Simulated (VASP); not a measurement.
Crystal: FePt.

```
Fe Pt
1.0
     2.72350    0.00000    0.00000
     0.00000    2.72350    0.00000
     0.00000    0.00000    3.72000
Fe Pt
1 1
Cartesian
  0.0000 0.0000 0.0000
  1.3618 1.3618 1.8600
```

Base run:

```yaml
Program: VASP 6.6.1
Functional: PBE
Potentials_or_basis: VASP PAW PBE potentials, release 64 (Fe, Pt)
Cutoff: 520 eV
k_mesh: 10 × 10 × 7
Occupations: fermi-dirac, width 0.05 eV
Spin: collinear spin, ferromagnetic start
Starting_moments: "[3.38, 0.52] μB"
Fixed_moment: 3.5 μB
```

Its results: pressure 4.7 GPa; site moments Fe +3.04; Pt +0.42 μB.

Task: After a change of settings the same cell gave: pressure 11.8 GPa; site moments Fe +3.39; Pt +0.71 μB. Which change was it?
A. fixed moment from 3.5 μB to 2.1 μB; moments at the start from [3.38, 0.52] to [2.35, 0.05]
B. fixed moment from 3.5 μB to 0.7 μB; moments at the start from [3.38, 0.52] to [0.81, -0.01]
C. fixed moment from 3.5 μB to 1.4 μB; moments at the start from [3.38, 0.52] to [1.61, 0.0]
D. fixed moment from 3.5 μB to 4.2 μB; moments at the start from [3.38, 0.52] to [3.75, 0.77]

Result: D.

Caveats: the total moment is fixed, so each spin has its own Fermi level and the state may be an excited one; the cell stands under pressure (at least some runs); the stress differs along the axes, from 8 to 14 GPa (at least some runs).

Cost: 5 timed runs behind this (PBE single point; inputs of 2 atoms) took 59 to 64 s of wall time each (median 62 s), on one MPI rank of Intel Xeon 8481C. Launch command: `mpirun -np 1 vasp_std > vasp.out`. The hosts were shared, so the times are rough.
